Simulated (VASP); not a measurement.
The system is YRh.

```xyz
2
Lattice="3.4070 0.0000 0.0000 0.0000 3.4070 0.0000 0.0000 0.0000 3.4070" Properties=species:S:1:pos:R:3 pbc="T T T"
Y     1.7035    1.7035    1.7035
Rh    0.0000    0.0000    0.0000
```

Base run:

```yaml
Program: VASP 6.6.1
Functional: PBEsol
Potentials_or_basis: VASP PAW PBE potentials, release 64 (Y_sv, Rh_pv)
Cutoff: 500 eV
k_mesh: 8 × 8 × 8
Occupations: fermi-dirac, width 0.01 eV
Spin: no spin polarisation
```

Its results: band gap on the k mesh zero (bands 13 and 14 overlap by 0.88 eV); pressure -2.4 GPa.

Problem. The run is repeated on the same cell with these changes: functional from PBEsol to LDA; potentials or basis from VASP PAW PBE potentials, release 64 (Y_sv, Rh_pv) to VASP PAW LDA potentials, release 64 (Y_sv, Rh_pv). What comes out?

Solution. Band gap on the k mesh zero (bands 13 and 14 overlap by 0.87 eV); pressure -5.6 GPa.

Caveats: the PAW data sets were made with another functional, which shifts forces and pressure a little (at least some runs); the cell stands under tension (at least some runs).

Wall-clock times with 2 atoms in the input: LDA single point, 27 s on one MPI rank of Intel Xeon (Emerald Rapids); PBEsol single point, 49 s on one MPI rank of Intel Xeon 8481C. The times give a sense of scale, and aren't a controlled comparison. The hosts were shared with other jobs, which can slow a run.
